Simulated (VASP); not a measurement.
# Ni (Pm-3m) in VASP: single point with LDA

Aim: the single point of Ni with LDA.

Everything below comes from runs of VASP 6.6.1. Logs are shortened: lines on timing, memory, paths and dates and some standing lists are left out, and cuts for length are marked.

## 1. The cell of the first run

It takes space group Pm-3m (No. 221, cubic). The conventional cell has a = 2.263 Å, b = 2.263 Å, c = 2.263 Å, α = 90.00°, β = 90.00°, γ = 90.00°. Ni (site symmetry m-3m) has 6 Ni at 2.26 Å within 3.0 Å.

## 2. Single point, LDA

INCAR reads:

```
SYSTEM = Ni
ALGO     = Normal         ! electronic algorithm
EDIFF    = 1E-7           ! SCF threshold, eV
ENCUT    = 520            ! plane-wave cutoff, eV
GGA      = CA             ! functional
ISIF     = 2              ! what is computed and relaxed
ISMEAR   = -1             ! smearing method
LASPH    = .TRUE.         ! aspherical terms in the spheres
LCHARG   = .FALSE.        ! write CHGCAR
LREAL    = .FALSE.        ! projectors in reciprocal space
LWAVE    = .FALSE.        ! write WAVECAR
NBANDS   = 11             ! bands
NELM     = 80             ! most SCF steps
PREC     = Accurate       ! precision mode
SIGMA    = 0.13605693000000002 ! smearing width, eV
```

KPOINTS reads:

```
k-points
0
G
  14 14 14
  0 0 0
```

POSCAR reads:

```
Ni
1.0
    2.2627913404      0.0000000000      0.0000000000
    0.0000000000      2.2627913404      0.0000000000
    0.0000000000      0.0000000000      2.2627913404
Ni
1
Direct
    0.0000000000      0.0000000000      0.0000000000
```

Potentials or basis: VASP PAW LDA potentials, release 64 (Ni).

On the command line:

```
$ cat potpaw_LDA.64/Ni/POTCAR > POTCAR
$ mpirun -np 1 vasp_std > vasp.out
```

OUTCAR:

```text
SYSTEM = Ni
   EDIFF = 1E-7
   ENCUT = 520
   GGA = CA
   ISIF = 2
   ISMEAR = -1
   LASPH = .TRUE.
   LREAL = .FALSE.
   NELM = 80
   PREC = Accurate

 ion  position               nearest neighbor table
   1  0.000  0.000  0.000-

  LATTYP: Found a simple cubic cell.
 ALAT       =     2.2627913404

  Lattice vectors:

 A1 = (   2.2627913404,   0.0000000000,   0.0000000000)
 A2 = (   0.0000000000,   2.2627913404,   0.0000000000)
 A3 = (   0.0000000000,   0.0000000000,   2.2627913404)

Analysis of symmetry for initial positions (statically):
=====================================================================
 Subroutine PRICEL returns:
 Original cell was already a primitive cell.

 Routine SETGRP: Setting up the symmetry group for a
 simple cubic supercell.

 Subroutine GETGRP returns: Found 48 space group operations
 (whereof 48 operations were pure point group operations)
 out of a pool of 48 trial point group operations.

The static configuration has the point symmetry O_h .

Analysis of symmetry for dynamics (positions and initial velocities):
=====================================================================
 Subroutine PRICEL returns:
 Original cell was already a primitive cell.

 Routine SETGRP: Setting up the symmetry group for a
 simple cubic supercell.

 Subroutine GETGRP returns: Found 48 space group operations
 (whereof 48 operations were pure point group operations)
 out of a pool of 48 trial point group operations.

The dynamic configuration has the point symmetry O_h .

 Subroutine INISYM returns: Found 48 space group operations
 (whereof 48 operations are pure point group operations),
 and found     1 'primitive' translations

----------------------------------------------------------------------------------------

                                     Primitive cell

  volume of cell :      11.5860

  direct lattice vectors                    reciprocal lattice vectors
     2.262791340  0.000000000  0.000000000     0.441932043  0.000000000  0.000000000
     0.000000000  2.262791340  0.000000000     0.000000000  0.441932043  0.000000000
     0.000000000  0.000000000  2.262791340     0.000000000  0.000000000  0.441932043

  length of vectors
     2.262791340  2.262791340  2.262791340     0.441932043  0.441932043  0.441932043

  position of ions in fractional coordinates (direct lattice)
     0.000000000  0.000000000  0.000000000

  ion indices of the primitive-cell ions
   primitive index   ion index
                 1           1

----------------------------------------------------------------------------------------

 KPOINTS: k-points

Automatic generation of k-mesh.
 Grid dimensions read from file:
 generate k-points for:   14   14   14

 Generating k-lattice:

  Cartesian coordinates                     Fractional coordinates (reciprocal lattice)
     0.031566575  0.000000000  0.000000000     0.071428571  0.000000000  0.000000000
     0.000000000  0.031566575  0.000000000     0.000000000  0.071428571  0.000000000
     0.000000000  0.000000000  0.031566575     0.000000000  0.000000000  0.071428571

  Length of vectors
     0.031566575  0.031566575  0.031566575

  Shift w.r.t. Gamma in fractional coordinates (k-lattice)
     0.000000000  0.000000000  0.000000000

 Subroutine IBZKPT returns following result:
 ===========================================

 Found    120 irreducible k-points:

 Following reciprocal coordinates:
            Coordinates               Weight
  0.000000  0.000000  0.000000      1.000000
  0.071429  0.000000  0.000000      6.000000
  0.142857  0.000000  0.000000      6.000000
  0.214286  0.000000  0.000000      6.000000
  0.285714  0.000000  0.000000      6.000000
  0.357143  0.000000  0.000000      6.000000
[... 16 lines left out ...]
  0.285714  0.214286  0.000000     24.000000
  0.357143  0.214286  0.000000     24.000000
 [... further k-points ...]
   k-points           NKPTS =    120   k-points in BZ     NKDIM =    120   number of bands    NBANDS=     11
   number of dos      NEDOS =    301   number of ions     NIONS =      1
   total plane-waves  NPLWV =   5832
   dimension x,y,z NGX =    18 NGY =   18 NGZ =   18
   dimension x,y,z NGXF=    36 NGYF=   36 NGZF=   36
   ions per type =               1
   NGX,Y,Z   is equivalent  to a cutoff of  13.22, 13.22, 13.22 a.u.
   NGXF,Y,Z  is equivalent  to a cutoff of  26.45, 26.45, 26.45 a.u.
 SYSTEM =  Ni
   PREC   = accura    normal or accurate (medium, high low for compatibility)
   ISTART =      0    job   : 0-new  1-cont  2-samecut
   ICHARG =      2    charge: 1-file 2-atom 10-const
   ISPIN  =      1    spin polarized calculation?
   LNONCOLLINEAR =      F non collinear calculations
   LSORBIT =      F    spin-orbit coupling
   LASPH  =      T    aspherical Exc in radial PAW
   ENCUT  =  520.0 eV  38.22 Ry    6.18 a.u.   4.21  4.21  4.21*2*pi/ulx,y,z
   NELM   =     80;   NELMIN=  2; NELMDL= -5     # of ELM steps
   EDIFF  = 0.1E-06   stopping-criterion for ELM
   LREAL  =      F    real-space projection
   EDIFFG = 0.1E-05   stopping-criterion for IOM
   NSW    =      0    number of steps for IOM
   IBRION =     -1    ionic relax: 0-MD 1-quasi-New 2-CG
   NFREE  =      0    steps in history (QN), initial steepest desc. (CG)
   ISIF   =      2    stress and relaxation
   ISYM   =      2    0-nonsym 1-usesym 2-fastsym
   POTIM  = 0.5000    time-step for ionic-motion
   TEBEG  =    0.0;   TEEND  =   0.0 temperature during run
   PSTRESS=    0.0 pullay stress
   NELECT =      10.0000    total number of electrons
   NUPDOWN=      -1.0000    fix difference up-down
   EMIN   =  10.00;   EMAX   =-10.00  energy-range for DOS
   EFERMI =   0.00;   METHOD = LEGACY
   ISMEAR =    -1;   SIGMA  =   0.14  broadening in eV -4-tet -1-fermi 0-gaus
   EFERMI_NEDOS =   21; number of points for ismear=-14 and -15
   IALGO  =     38    algorithm
   IMIX   =      4    mixing-type and parameters
     AMIX     =   0.40;   BMIX     =  1.00
     AMIX_MAG =   1.60;   BMIX_MAG =  1.00
  volume/ion in A,a.u.               =      11.59        78.19
  Fermi-wavevector in a.u.,A,eV,Ry     =   1.558704  2.945524 33.056147  2.429558
  Thomas-Fermi vector in A             =   2.662170
   LORBIT       =      0    0 simple, 1 ext, 2 COOP (PROOUT), +10 PAW based schemes
   GGA     = CA    functional components
   LHFCALC =     F    Hartree Fock is set to
   AEXX    =    0.0000 exact exchange contribution
   IVDW    =     0    specifies the selected vdW correction
   LEPSILON=     F    determine dielectric tensor
   LRPA    =     F    only Hartree local field effects (RPA)
 non-spin polarized calculation
  energy-cutoff  :      520.00
  volume of cell :       11.59
 maximum number of plane-waves:       322
 NGX is ok and might be reduce to    18
   NGX =  9   NGY =  9   NGZ =  9

 number of electron      10.0000000 magnetization

 number of electron       9.9999995 magnetization

 Free energy of the ion-electron system (eV)
  ---------------------------------------------------
  ext. energy  EPLUGINS =         0.00000000
  ---------------------------------------------------
  free energy    TOTEN  =        -5.87713898 eV

  energy without entropy =       -5.75128079  energy(sigma->0) =       -5.81420988

 E-fermi :   8.1909     XC(G=0): -13.1389

 val. band max:        8.1890010444   @ k =   0.2857   0.0714   0.0714
 cond. band min:       8.1961255125   @ k =   0.0714   0.0714   0.0000
 fundamental gap:      0.0071244681
 Fermi energy:         8.1908701478

 k-point     1 :       0.0000    0.0000    0.0000
  band No.  band energies     occupation
      1      -0.2632      2.00000
      2       4.4320      2.00000
      3       4.4320      2.00000
      4       8.2446      0.80500
      5       8.2446      0.80500
      6       8.2446      0.80500
      7      28.6437      0.00000
      8      28.6437      0.00000
      9      28.6437      0.00000
     10      32.7642      0.00000
     11      32.7642      0.00000

 k-point     2 :       0.0714    0.0000    0.0000
  band No.  band energies     occupation
      1      -0.1028      2.00000
      2       4.4555      2.00000
      3       4.5085      2.00000
      4       8.1792      1.04290
      5       8.1792      1.04290
      6       8.2498      0.78662
      7      26.6779      0.00000
      8      28.8640      0.00000
      9      28.8640      0.00000
     10      32.7891      0.00000
     11      34.1342      0.00000

 k-point     3 :       0.1429    0.0000    0.0000
  band No.  band energies     occupation
      1       0.3670      2.00000
      2       4.5218      2.00000
      3       4.7304      2.00000
      4       7.9995      1.60635
      5       7.9995      1.60635
      6       8.2645      0.73583
      7      23.5548      0.00000
      8      29.5090      0.00000
      9      29.5090      0.00000
     10      32.8641      0.00000
     11      35.1861      0.00000

 k-point     4 :       0.2143    0.0000    0.0000
  band No.  band energies     occupation
      1       1.1092      2.00000
      2       4.6189      2.00000
      3       5.0774      2.00000
      4       7.7488      1.92526
      5       7.7488      1.92526
      6       8.2857      0.66487
      7      20.4720      0.00000
      8      30.5364      0.00000
      9      30.5364      0.00000
     10      32.9881      0.00000
     11      35.6011      0.00000
[... 239 lines left out ...]
 k-point    22 :       0.2143    0.2143    0.0000
  band No.  band energies     occupation
      1       2.3550      2.00000
      2       4.9850      2.00000
      3       5.5692      2.00000
      4       7.3309      1.99641
      5       7.7627      1.91756
      6       7.8667      1.83096
      7      20.8566      0.00000
      8      22.9561      0.00000
      9      32.3646      0.00000
     10      34.7456      0.00000
     11      37.4365      0.00000

 k-point    23 :       0.2857    0.2143    0.0000
  band No.  band energies     occupation
      1       3.1357      2.00000
      2       5.0908      2.00000
      3       5.9325      2.00000
      4       7.3447      1.99603
      5       7.5508      1.98205
      6       7.8610      1.83737
      7      18.5986      0.00000
      8      23.3420      0.00000
      9      33.6802      0.00000
     10      34.6662      0.00000
     11      35.2681      0.00000

 k-point    24 :       0.3571    0.2143    0.0000
  band No.  band energies     occupation
      1       3.8863      2.00000
      2       5.1372      2.00000
      3       6.0555      2.00000
      4       7.3342      1.99632
      5       7.8893      1.80339
      6       7.9436      1.72042
      7      16.0606      0.00000
      8      24.5180      0.00000
      9      32.2371      0.00000
     10      35.2691      0.00000
     11      35.6595      0.00000

 [... further k-points ...]

------------------------ aborting loop because EDIFF is reached ----------------------------------------

  FORCE on cell =-STRESS in cart. coord.  units (eV):
  Direction    XX          YY          ZZ          XY          YZ          ZX
  --------------------------------------------------------------------------------------
  -------------------------------------------------------------------------------------
  Total       -0.0471817     -0.0471817     -0.0471817     -0.0000000     -0.0000000      0.0000000
  in kB       -6.5245570     -6.5245570     -6.5245570     -0.0000000     -0.0000000      0.0000000
  external PRESSURE =      -6.5245570 kB  Pullay stress =       0.0000000 kB

 VOLUME and BASIS-vectors are now :
 -----------------------------------------------------------------------------
  energy-cutoff  :      520.00
  volume of cell :       11.59
      direct lattice vectors                 reciprocal lattice vectors
     2.262791340  0.000000000  0.000000000     0.441932043  0.000000000  0.000000000
     0.000000000  2.262791340  0.000000000     0.000000000  0.441932043  0.000000000
     0.000000000  0.000000000  2.262791340     0.000000000  0.000000000  0.441932043

 POSITION                                       TOTAL-FORCE (eV/Angst)
 -----------------------------------------------------------------------------------
      0.00000      0.00000      0.00000         0.000000      0.000000      0.000000
 -----------------------------------------------------------------------------------
    total drift:                               -0.000000      0.000000      0.000000

  FREE ENERGIE OF THE ION-ELECTRON SYSTEM (eV)
  ---------------------------------------------------
  free  energy   TOTEN  =        -5.8771389798 eV

  energy  without entropy=       -5.7512807869  energy(sigma->0) =       -5.81420988
```

Run time: 18 s. Hardware: 1 thread of Intel Xeon 8259CL, shared host; peak memory 0.12 GiB.

Results:

| Quantity | Value |
| --- | --- |
| Free energy | -5.8771 eV |
| Pressure | -0.7 GPa |
| Band gap on the k mesh | zero (band 5 reaches 9.07 eV, above the bottom of band 6 at 7.65 eV) |

Caveat: the run has no spin polarisation.
